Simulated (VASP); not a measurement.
Runs of VASP 6.6.1 on Ru3Au. The structure is that of space group Pm-3m (No. 221), or close to it. The cells are those of the table. 

```tsv
task	cell	k mesh	cutoff (eV)	gap on the mesh (eV)	pressure (GPa)	relaxed volume (Å³/atom)
relaxation of cell and atoms	relaxed from a = 3.888 Å, 4 atoms	12 × 12 × 12	600	none	0.0	14.66
single point	a = 3.826 Å, 4 atoms	6 × 6 × 6	520	none	13.3	-
single point	a = 3.886 Å, 4 atoms	12 × 12 × 12	520	none	-0.2	-
single point	a = 3.888 Å, 4 atoms	4 × 4 × 4	520	none	(b)	-
relaxation of cell and atoms	relaxed from a = 3.826 Å, 4 atoms	4 × 4 × 4	600	none	-0.1	(a)
```

Alike in all rows: level PBE; potentials or basis VASP PAW PBE potentials, release 64 (Ru_pv, Au); no spin polarisation; smearing gaussian 0.1 eV.

Fill in the values left out.

(a) 14.68; (b) -0.3.

Caveats: some runs use coarse meshes; spin-orbit coupling is left out, which moves the levels of the heavy elements; the cell stands under pressure (at least some runs).

A k mesh can miss the band edges, and the runs leave out spin-orbit coupling on Au, Ru.

A gap of «none» marks levels without a gap at the run's occupations.

Wall time of the runs with 4 atoms in the input: PBE single point (3 runs), 18 to 98 s each; PBE cell relaxation (2 runs), 42 s to 3.6 min each. They ran on one MPI rank of AMD EPYC 9R45 (Zen 5). Launch command: `mpirun -np 1 vasp_std > vasp.out`. The times give a sense of scale, and aren't a controlled comparison. The hosts were shared with other jobs.
